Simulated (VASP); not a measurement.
# Co (Im-3m) in VASP: further runs

The runs below take Co through single point, with PBE.

All numbers are computed with VASP 6.6.1; they aren't measurements. Logs are shortened: lines on timing, memory, paths and dates and some standing lists are left out, and cuts for length are marked.

### 1 The cell of the first run

The structure is cubic, space group Im-3m (No. 229). Conventional cell: a = 2.766 Å, b = 2.766 Å, c = 2.766 Å, α = 90.00°, β = 90.00°, γ = 90.00°. Co (site symmetry m-3m) has 14 Co at 2.40 to 2.77 Å within 3.2 Å.

### 2 Single point, PBE

File INCAR:

```
PREC = Accurate
ENCUT = 520
EDIFF = 1E-6
ISMEAR = -1
SIGMA = 0.1
LREAL = F
LASPH = T
NELM = 60
ALGO = Normal
ISIF = 2
LWAVE = F
LCHARG = F
GGA = PE
NBANDS = 10
```

File KPOINTS:

```
Automatic mesh
0
Gamma
  26 26 26
```

File POSCAR:

```
Co
1.0
   -1.3829513651      1.3829513651      1.3829513651
    1.3829513651     -1.3829513651      1.3829513651
    1.3829513651      1.3829513651     -1.3829513651
Co
1
Direct
    0.0000000000      0.0000000000      0.0000000000
```

Potentials or basis: VASP PAW PBE potentials, release 64 (Co).

The run is started by

```
> cat potpaw_PBE.64/Co/POTCAR > POTCAR
> mpirun -np 1 vasp_std > vasp.out
```

OUTCAR:

```text
PREC = Accurate
   ENCUT = 520
   EDIFF = 1E-6
   ISMEAR = -1
   LREAL = F
   LASPH = T
   NELM = 60
   ISIF = 2
   GGA = PE

 ion  position               nearest neighbor table
   1  0.000  0.000  0.000-

  LATTYP: Found a body centered cubic cell.
 ALAT       =     2.7659027302

  Lattice vectors:

 A1 = (  -1.3829513651,   1.3829513651,   1.3829513651)
 A2 = (   1.3829513651,  -1.3829513651,   1.3829513651)
 A3 = (   1.3829513651,   1.3829513651,  -1.3829513651)

Analysis of symmetry for initial positions (statically):
=====================================================================
 Subroutine PRICEL returns:
 Original cell was already a primitive cell.

 Routine SETGRP: Setting up the symmetry group for a
 body centered cubic supercell.

 Subroutine GETGRP returns: Found 48 space group operations
 (whereof 48 operations were pure point group operations)
 out of a pool of 48 trial point group operations.

The static configuration has the point symmetry O_h .

Analysis of symmetry for dynamics (positions and initial velocities):
=====================================================================
 Subroutine PRICEL returns:
 Original cell was already a primitive cell.

 Routine SETGRP: Setting up the symmetry group for a
 body centered cubic supercell.

 Subroutine GETGRP returns: Found 48 space group operations
 (whereof 48 operations were pure point group operations)
 out of a pool of 48 trial point group operations.

The dynamic configuration has the point symmetry O_h .

 Subroutine INISYM returns: Found 48 space group operations
 (whereof 48 operations are pure point group operations),
 and found     1 'primitive' translations

----------------------------------------------------------------------------------------

                                     Primitive cell

  volume of cell :      10.5799

  direct lattice vectors                    reciprocal lattice vectors
    -1.382951365  1.382951365  1.382951365     0.000000000  0.361545614  0.361545614
     1.382951365 -1.382951365  1.382951365     0.361545614  0.000000000  0.361545614
     1.382951365  1.382951365 -1.382951365     0.361545614  0.361545614  0.000000000

  length of vectors
     2.395342029  2.395342029  2.395342029     0.511302710  0.511302710  0.511302710

  position of ions in fractional coordinates (direct lattice)
     0.000000000  0.000000000  0.000000000

  ion indices of the primitive-cell ions
   primitive index   ion index
                 1           1
[... 71 lines left out ...]
   NELM   =     60;   NELMIN=  2; NELMDL= -5     # of ELM steps
   EDIFF  = 0.1E-05   stopping-criterion for ELM
   LREAL  =      F    real-space projection
   EDIFFG = 0.1E-04   stopping-criterion for IOM
   NSW    =      0    number of steps for IOM
   IBRION =     -1    ionic relax: 0-MD 1-quasi-New 2-CG
   NFREE  =      0    steps in history (QN), initial steepest desc. (CG)
   ISIF   =      2    stress and relaxation
   ISYM   =      2    0-nonsym 1-usesym 2-fastsym
   POTIM  = 0.5000    time-step for ionic-motion
   TEBEG  =    0.0;   TEEND  =   0.0 temperature during run
   PSTRESS=    0.0 pullay stress
   NELECT =       9.0000    total number of electrons
   NUPDOWN=      -1.0000    fix difference up-down
   EMIN   =  10.00;   EMAX   =-10.00  energy-range for DOS
   EFERMI =   0.00;   METHOD = LEGACY
   ISMEAR =    -1;   SIGMA  =   0.10  broadening in eV -4-tet -1-fermi 0-gaus
   EFERMI_NEDOS =   21; number of points for ismear=-14 and -15
   IALGO  =     38    algorithm
   IMIX   =      4    mixing-type and parameters
     AMIX     =   0.40;   BMIX     =  1.00
     AMIX_MAG =   1.60;   BMIX_MAG =  1.00
  volume/ion in A,a.u.               =      10.58        71.40
  Fermi-wavevector in a.u.,A,eV,Ry     =   1.551180  2.931304 32.737771  2.406158
  Thomas-Fermi vector in A             =   2.655736
   LORBIT       =      0    0 simple, 1 ext, 2 COOP (PROOUT), +10 PAW based schemes
   GGA     = PE    functional components
   LHFCALC =     F    Hartree Fock is set to
   AEXX    =    0.0000 exact exchange contribution
   IVDW    =     0    specifies the selected vdW correction
   LEPSILON=     F    determine dielectric tensor
   LRPA    =     F    only Hartree local field effects (RPA)
 non-spin polarized calculation
  energy-cutoff  :      520.00
  volume of cell :       10.58
 maximum number of plane-waves:       321
 NGX is ok and might be reduce to    18
   NGX =  9   NGY =  9   NGZ =  9

 number of electron       9.0000011 magnetization

 Free energy of the ion-electron system (eV)
  ---------------------------------------------------
  ext. energy  EPLUGINS =         0.00000000
  ---------------------------------------------------
  free energy    TOTEN  =        -6.65971701 eV

  energy without entropy =       -6.54737304  energy(sigma->0) =       -6.60354503

 E-fermi :  10.4563     XC(G=0): -13.5637

 val. band max:       10.4546466490   @ k =  -0.2692   0.3846   0.0385
 cond. band min:      10.4578939971   @ k =  -0.1538   0.2308   0.0769
 fundamental gap:      0.0032473481
 Fermi energy:        10.4562777311

 k-point     1 :       0.0000    0.0000    0.0000
  band No.  band energies     occupation
      1       1.5586      2.00000
      2       8.6358      2.00000
      3       8.6358      2.00000
      4       8.6358      2.00000
      5      10.1760      1.88567
      6      10.1760      1.88567
      7      36.5029      0.00000
      8      36.5029      0.00000
      9      36.5029      0.00000
     10      42.1253      0.00000
[... 287 lines left out ...]
 k-point    24 :       0.3846    0.0385    0.0000
  band No.  band energies     occupation
      1       5.7416      2.00000
      2       7.6127      2.00000
      3       9.5170      1.99983
      4      10.1300      1.92627
      5      10.4237      1.16170
      6      11.1894      0.00131
      7      20.1511      0.00000
      8      29.8049      0.00000
      9      31.8307      0.00000
     10      35.4752      0.00000

 [... further k-points ...]
[... 5 lines left out ...]
  --------------------------------------------------------------------------------------
  -------------------------------------------------------------------------------------
  Total       -0.0484686     -0.0484686     -0.0484686      0.0000000     -0.0000000      0.0000000
  in kB       -7.3398964     -7.3398964     -7.3398964      0.0000000     -0.0000000      0.0000000
  external PRESSURE =      -7.3398964 kB  Pullay stress =       0.0000000 kB

 VOLUME and BASIS-vectors are now :
 -----------------------------------------------------------------------------
  energy-cutoff  :      520.00
  volume of cell :       10.58
      direct lattice vectors                 reciprocal lattice vectors
    -1.382951365  1.382951365  1.382951365     0.000000000  0.361545614  0.361545614
     1.382951365 -1.382951365  1.382951365     0.361545614  0.000000000  0.361545614
     1.382951365  1.382951365 -1.382951365     0.361545614  0.361545614  0.000000000

 POSITION                                       TOTAL-FORCE (eV/Angst)
 -----------------------------------------------------------------------------------
      0.00000      0.00000      0.00000         0.000000      0.000000      0.000000
 -----------------------------------------------------------------------------------
    total drift:                                0.000000      0.000000      0.000000

  FREE ENERGIE OF THE ION-ELECTRON SYSTEM (eV)
  ---------------------------------------------------
  free  energy   TOTEN  =        -6.6597170144 eV

  energy  without entropy=       -6.5473730413  energy(sigma->0) =       -6.60354503
```

OSZICAR:

```text
N       E                     dE             d eps       ncg     rms          rms(c)
DAV:   1     0.224817732616E+02    0.22482E+02   -0.41568E+03 10348   0.107E+03
DAV:   2    -0.714793563116E+01   -0.29630E+02   -0.28478E+02 10424   0.154E+02
DAV:   3    -0.781535977153E+01   -0.66742E+00   -0.66196E+00 11426   0.287E+01
DAV:   4    -0.782348160496E+01   -0.81218E-02   -0.81193E-02 11780   0.281E+00
DAV:   5    -0.782370197407E+01   -0.22037E-03   -0.22036E-03 12228   0.423E-01    0.101E+01
DAV:   6    -0.685438709816E+01    0.96931E+00   -0.12610E+01 11118   0.529E+01    0.345E+00
DAV:   7    -0.667915646134E+01    0.17523E+00   -0.14595E+00 11230   0.170E+01    0.146E+00
DAV:   8    -0.666182663157E+01    0.17330E-01   -0.29416E-02 15380   0.183E+00    0.420E-01
DAV:   9    -0.665970904109E+01    0.21176E-02   -0.11458E-03 13954   0.295E-01    0.639E-02
DAV:  10    -0.665971761412E+01   -0.85730E-05   -0.88603E-06 14034   0.243E-02    0.238E-02
DAV:  11    -0.665971701436E+01    0.59976E-06   -0.79022E-07  6586   0.712E-03
   1 F= -.66597170E+01 E0= -.66035450E+01  d E =-.112344E+00
```

It took 32 s on 1 thread of Intel Xeon 6975P-C, shared host; peak memory 0.17 GiB.

What came out:

| Item | Value |
| --- | --- |
| Free energy | -6.6597 eV |
| Pressure | -0.7 GPa |

Caveat: the run has no spin polarisation. Spin polarisation is off, so any magnetic state and its effect on volume and gap are missing.

### 3 Single point, PBE (volume scaled by 1.04)

File INCAR:

```
SYSTEM = Co
ALGO = Normal ; EDIFF = 1E-6
ENCUT = 520 ; GGA = PE
ISIF = 2 ; ISMEAR = -1
LASPH = .TRUE. ; LCHARG = .TRUE.
LELF = .TRUE. ; LREAL = .FALSE.
LVHAR = .TRUE. ; LWAVE = .FALSE.
NBANDS = 10 ; NELM = 80
PREC = Accurate ; SIGMA = 0.1
```

File KPOINTS:

```
k-points
0
G
  26 26 26
  0 0 0
```

File POSCAR:

```
Co
1.0
   -1.4011501806      1.4011501806      1.4011501806
    1.4011501806     -1.4011501806      1.4011501806
    1.4011501806      1.4011501806     -1.4011501806
Co
1
Direct
    0.0000000000      0.0000000000      0.0000000000
```

Potentials or basis: VASP PAW PBE potentials, release 64 (Co).

The run is started by

```
> cat potpaw_PBE.64/Co/POTCAR > POTCAR
> mpirun -np 1 vasp_std > vasp.out
```

It took 29 s on 1 thread of Intel Xeon 6975P-C, shared host; peak memory 0.17 GiB.

The run converged. Its results:

* Free energy: -6.6463 eV
* Pressure: -8.9 GPa

Levels at points of the mesh, in eV from the Fermi level:
| k point | band 2 | band 3 | band 4 | band 5 | band 6 | band 7 | band 8 | band 9 |
| --- | --- | --- | --- | --- | --- | --- | --- | --- |
| (0.00, 0.00, 0.00) | -1.72 | -1.72 | -1.72 | -0.26 | -0.26 | 25.66 | 25.66 | 25.66 |
| (0.50, 0.00, 0.00) | -2.78 | -0.30 | -0.08 | 0.44 | 0.84 | 7.38 | 18.81 | 20.43 |
| (0.50, 0.50, 0.50) | -4.03 | 0.58 | 0.58 | 0.58 | 10.02 | 10.02 | 10.02 | 16.02 |

Caveat: the run has no spin polarisation.

### 4 Single point, PBE (volume scaled by 1.08)

File INCAR:

```
  PREC = Accurate
  ENCUT = 520
  EDIFF = 1E-6
  ISMEAR = -1
  SIGMA = 0.1
  LREAL = False
  LASPH = True
  NELM = 60
  ALGO = Normal
  ISIF = 2
  LWAVE = False
  LCHARG = True
  GGA = PE
  LELF = True
  LVHAR = True
  NBANDS = 10
```

File KPOINTS:

```
Automatic mesh
0
Gamma
  26 26 26
```

File POSCAR:

```
Co
1.0
   -1.4188881418      1.4188881418      1.4188881418
    1.4188881418     -1.4188881418      1.4188881418
    1.4188881418      1.4188881418     -1.4188881418
Co
1
Direct
    0.0000000000      0.0000000000      0.0000000000
```

Potentials or basis: VASP PAW PBE potentials, release 64 (Co).

The run is started by

```
> cat potpaw_PBE.64/Co/POTCAR > POTCAR
> mpirun -np 1 vasp_std > vasp.out
```

OUTCAR:

```text
PREC = Accurate
   ENCUT = 520
   EDIFF = 1E-6
   ISMEAR = -1
   LREAL = False
   LASPH = True
   NELM = 60
   ISIF = 2
   GGA = PE

 ion  position               nearest neighbor table
   1  0.000  0.000  0.000-

  LATTYP: Found a body centered cubic cell.
 ALAT       =     2.8377762836

  Lattice vectors:

 A1 = (  -1.4188881418,   1.4188881418,   1.4188881418)
 A2 = (   1.4188881418,  -1.4188881418,   1.4188881418)
[... 488 lines left out ...]
      8      27.9622      0.00000
      9      29.5141      0.00000
     10      33.2029      0.00000

 [... further k-points ...]

------------------------ aborting loop because EDIFF is reached ----------------------------------------

  FORCE on cell =-STRESS in cart. coord.  units (eV):
  Direction    XX          YY          ZZ          XY          YZ          ZX
  --------------------------------------------------------------------------------------
  -------------------------------------------------------------------------------------
  Total       -1.0988189     -1.0988189     -1.0988189     -0.0000000     -0.0000000      0.0000000
  in kB     -154.0750196   -154.0750196   -154.0750196     -0.0000000     -0.0000000      0.0000000
  external PRESSURE =    -154.0750196 kB  Pullay stress =       0.0000000 kB

 VOLUME and BASIS-vectors are now :
 -----------------------------------------------------------------------------
  energy-cutoff  :      520.00
  volume of cell :       11.43
      direct lattice vectors                 reciprocal lattice vectors
    -1.418888142  1.418888142  1.418888142     0.000000000  0.352388596  0.352388596
     1.418888142 -1.418888142  1.418888142     0.352388596  0.000000000  0.352388596
     1.418888142  1.418888142 -1.418888142     0.352388596  0.352388596  0.000000000

 POSITION                                       TOTAL-FORCE (eV/Angst)
 -----------------------------------------------------------------------------------
      0.00000      0.00000      0.00000         0.000000     -0.000000     -0.000000
 -----------------------------------------------------------------------------------
    total drift:                                0.000000      0.000000      0.000000

  FREE ENERGIE OF THE ION-ELECTRON SYSTEM (eV)
  ---------------------------------------------------
  free  energy   TOTEN  =        -6.6136869023 eV

  energy  without entropy=       -6.4909835856  energy(sigma->0) =       -6.55233524
```

It took 30 s on 1 thread of Intel Xeon 6975P-C, shared host; peak memory 0.17 GiB.

Results:

* Free energy: -6.6137 eV
* Pressure: -15.4 GPa

Caveat: the run has no spin polarisation.

### 5 Single point, PBE (volume scaled by 1.12)

File INCAR:

```
SYSTEM = Co
ALGO     = Normal         ! electronic algorithm
EDIFF    = 1E-6           ! SCF threshold, eV
ENCUT    = 520            ! plane-wave cutoff, eV
GGA      = PE             ! functional
ISIF     = 2              ! what is computed and relaxed
ISMEAR   = -1             ! smearing method
LASPH    = .TRUE.         ! aspherical terms in the spheres
LCHARG   = .FALSE.        ! write CHGCAR
LREAL    = .FALSE.        ! projectors in reciprocal space
LWAVE    = .FALSE.        ! write WAVECAR
NBANDS   = 10             ! bands
NELM     = 100            ! most SCF steps
PREC     = Accurate       ! precision mode
SIGMA    = 0.1            ! smearing width, eV
```

File KPOINTS:

```
k-points
0
G
  26 26 26
  0 0 0
```

File POSCAR:

```
Co
1.0
   -1.4361933613      1.4361933613      1.4361933613
    1.4361933613     -1.4361933613      1.4361933613
    1.4361933613      1.4361933613     -1.4361933613
Co
1
Direct
    0.0000000000      0.0000000000      0.0000000000
```

Potentials or basis: VASP PAW PBE potentials, release 64 (Co).

The run is started by

```
> cat potpaw_PBE.64/Co/POTCAR > POTCAR
> mpirun -np 1 vasp_std > vasp.out
```

OUTCAR:

```text
SYSTEM = Co
   EDIFF = 1E-6
   ENCUT = 520
   GGA = PE
   ISIF = 2
   ISMEAR = -1
   LASPH = .TRUE.
   LREAL = .FALSE.
   NELM = 100
   PREC = Accurate

 ion  position               nearest neighbor table
   1  0.000  0.000  0.000-

  LATTYP: Found a body centered cubic cell.
 ALAT       =     2.8723867226

  Lattice vectors:

 A1 = (  -1.4361933613,   1.4361933613,   1.4361933613)
 A2 = (   1.4361933613,  -1.4361933613,   1.4361933613)
 A3 = (   1.4361933613,   1.4361933613,  -1.4361933613)

Analysis of symmetry for initial positions (statically):
[... 480 lines left out ...]
      3       8.0501      1.99921
      4       8.5537      1.88557
      5       8.8034      1.15133
      6       9.4561      0.00396
      7      17.5500      0.00000
      8      27.1219      0.00000
      9      28.4769      0.00000
     10      32.1813      0.00000

 [... further k-points ...]
[... 5 lines left out ...]
  --------------------------------------------------------------------------------------
  -------------------------------------------------------------------------------------
  Total       -1.5169107     -1.5169107     -1.5169107      0.0000000      0.0000000      0.0000000
  in kB     -205.1029289   -205.1029289   -205.1029289      0.0000000      0.0000000      0.0000000
  external PRESSURE =    -205.1029289 kB  Pullay stress =       0.0000000 kB

 VOLUME and BASIS-vectors are now :
 -----------------------------------------------------------------------------
  energy-cutoff  :      520.00
  volume of cell :       11.85
      direct lattice vectors                 reciprocal lattice vectors
    -1.436193361  1.436193361  1.436193361     0.000000000  0.348142537  0.348142537
     1.436193361 -1.436193361  1.436193361     0.348142537  0.000000000  0.348142537
     1.436193361  1.436193361 -1.436193361     0.348142537  0.348142537  0.000000000

 POSITION                                       TOTAL-FORCE (eV/Angst)
 -----------------------------------------------------------------------------------
      0.00000      0.00000      0.00000        -0.000000     -0.000000     -0.000000
 -----------------------------------------------------------------------------------
    total drift:                                0.000000     -0.000000      0.000000

  FREE ENERGIE OF THE ION-ELECTRON SYSTEM (eV)
  ---------------------------------------------------
  free  energy   TOTEN  =        -6.5658259452 eV

  energy  without entropy=       -6.4380023432  energy(sigma->0) =       -6.50191414
```

stdout:

```text
POSCAR found type information on POSCAR Co
 POSCAR found :  1 types and       1 ions
 scaLAPACK will be used
 LDA part: xc-table for (Slater+PW92), standard interpolation
 POSCAR, INCAR and KPOINTS ok, starting setup
 FFT: planning ... GRIDC
 FFT: planning ... GRID_SOFT
 FFT: planning ... GRID
 WAVECAR not read
 entering main loop
```

Run time: 39 s. Hardware: 1 thread of Intel Xeon 6975P-C, shared host; peak memory 0.18 GiB.

What came out:

| Quantity | Value |
| --- | --- |
| Free energy | -6.5658 eV |
| Pressure | -20.5 GPa |

Levels at points of the mesh, in eV from the Fermi level:
| k point | band 3 | band 4 | band 5 | band 6 | band 7 | band 8 |
| --- | --- | --- | --- | --- | --- | --- |
| (0.00, 0.00, 0.00) | -1.55 | -1.55 | -0.24 | -0.24 | 24.93 | 24.93 |
| (0.50, 0.00, 0.00) | -0.28 | -0.07 | 0.50 | 0.74 | 6.78 | 18.17 |
| (0.50, 0.50, 0.50) | 0.52 | 0.52 | 0.52 | 9.54 | 9.54 | 9.54 |

Caveat: the run has no spin polarisation. Spin polarisation is off, so any magnetic state and its effect on volume and gap are missing.

### 6 The runs side by side

```csv
cell,gap on the mesh (eV),pressure (GPa)
"a = 2.395 Å, angles 109.5°, 1 atom",none,-0.7
"a = 2.427 Å, angles 109.5°, 1 atom",none,-8.9
"a = 2.458 Å, angles 109.5°, 1 atom",none,-15.4
"a = 2.488 Å, angles 109.5°, 1 atom",none,-20.5
```

Alike in all rows: task single point; level PBE; potentials or basis VASP PAW PBE potentials, release 64 (Co); no spin polarisation; k mesh 26 × 26 × 26; cutoff (eV) 520; smearing fermi-dirac 0.1 eV.

Caveats: the run has no spin polarisation.

Absolute energies hang on the potentials; compare differences alone.
